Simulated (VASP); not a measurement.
Al16N15 (a cell with a defect), 31 atoms in the cell. The cell holds a defect, 31 atoms: a = 6.260 Å, b = 6.260 Å, c = 10.036 Å, α = 90.00°, β = 90.00°, γ = 120.00°. 

```yaml
Program: VASP 6.6.1
Task: single point
Functional: PBE
Potentials_or_basis: VASP PAW PBE potentials, release 64 (Al, N)
Cutoff: 520 eV
k_mesh: 1 × 1 × 1
Occupations: fermi-dirac, width 0.01 eV
Spin: no spin polarisation
Dipole_correction: no
Charge: 3
Further_INCAR_settings: LREAL = Auto; ALGO = Normal; EDIFF = 1e-06; NBANDS = 82; NELECT = 120.0
```

Potentials or basis: VASP PAW PBE potentials, release 64 (Al, N).

Command:

```sh
$ cat potpaw_PBE.64/Al/POTCAR potpaw_PBE.64/N/POTCAR > POTCAR
$ mpirun -np 1 vasp_gam > vasp.out
```

Hardware: 1 thread of Intel Xeon 8481C, on a shared host.

Estimate the wall time of this run.

Wall time 74 s on 1 thread of Intel Xeon 8481C (shared host), peak memory 0.4 GiB. Counts: scf iterations 17, k points 1.
